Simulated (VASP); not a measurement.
CaMg3O4, 16 atoms in the cell. The typed cell holds 16 atoms: a = 6.491 Å, b = 6.491 Å, c = 6.491 Å, α = 60.00°, β = 60.00°, γ = 60.00°.  This cell differs from its parent crystal: dynamics (nvt langevin) at 2600 K, volume x 1.1, from the last frame before.

- Program: VASP 6.6.1
- Task: single point
- Functional: PBEsol
- Potentials or basis: VASP PAW PBE potentials, release 64 (Ca_sv, Mg, O)
- Cutoff: 520 eV
- k mesh: 2 × 2 × 2, shifted
- Occupations: fermi-dirac, width 0.2241 eV
- Spin: no spin polarisation
- Dipole correction: no
- Further INCAR settings: LREAL = Auto; ALGO = Normal; EDIFF = 1e-06; NBANDS = 54

Potentials or basis: VASP PAW PBE potentials, release 64 (Ca_sv, Mg, O).

The run is started by

```sh
$ cat potpaw_PBE.64/Ca_sv/POTCAR potpaw_PBE.64/Mg/POTCAR potpaw_PBE.64/O/POTCAR > POTCAR
$ mpirun -np 1 vasp_std > vasp.out
```

Hardware: 1 thread of Intel(R) Xeon(R) 6975P-C (Granite Rapids) (shared host).

Problem. Estimate the wall time of this run.

Solution. It took 2.8 min on 1 thread of Intel(R) Xeon(R) 6975P-C (Granite Rapids), on a shared host, peak memory 0.38 GiB. Counts: scf iterations 15, k points 16.
